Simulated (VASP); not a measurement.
Crystal: EuO.

```xyz
2
Lattice="0.0000 2.5720 2.5720 2.5720 0.0000 2.5720 2.5720 2.5720 0.0000" Properties=species:S:1:pos:R:3 pbc="T T T"
Eu    0.0000    0.0000    0.0000
O     2.5720    2.5720    2.5720
```

Base run:

| Property | Result |
| --- | --- |
| Program | VASP 6.6.1 |
| Functional | PBEsol |
| Potentials or basis | VASP PAW PBE potentials, release 64 (Eu, O) |
| Cutoff | 600 eV |
| k mesh | 7 × 7 × 7 |
| Occupations | methfessel-paxton, width 0.05 eV |
| Spin | collinear spin, ferromagnetic start |
| Starting moments | [7.0, 0.0] μB |
| Hubbard terms | Eu f U = 4.0 eV |

Its results: band gap on the k mesh zero (filled and empty bands overlap); pressure -5.5 GPa; net moment 7.00 μB per cell; site moments Eu +6.70; O -0.10 μB.

Problem. The run is repeated on the same cell with these changes: hubbard terms from Eu f U = 4.0 eV to none. What comes out?

Solution. Band gap on the k mesh zero (filled and empty bands overlap); pressure -9.5 GPa; net moment 6.97 μB per cell; site moments Eu +6.59; O -0.10 μB.

Caveats: the PAW data sets were made with another functional, which shifts forces and pressure a little; spin-orbit coupling is left out, which moves the levels of the heavy elements; a cell with one magnetic atom can't hold antiferromagnetic order, which such compounds often take; without U or exact exchange the f levels are misplaced, which can close gaps and shift moments and volumes (some runs).

Wall time of the runs with 2 atoms in the input: PBEsol+U single point, 96 s; PBEsol single point, 1.8 min. They ran on one MPI rank of Intel Xeon Platinum 8175M (Skylake/Cascade Lake). Launch command: `mpirun -np 1 vasp_std > vasp.out`. Each time covers all that its run computed. The hosts were shared, so the times are rough.
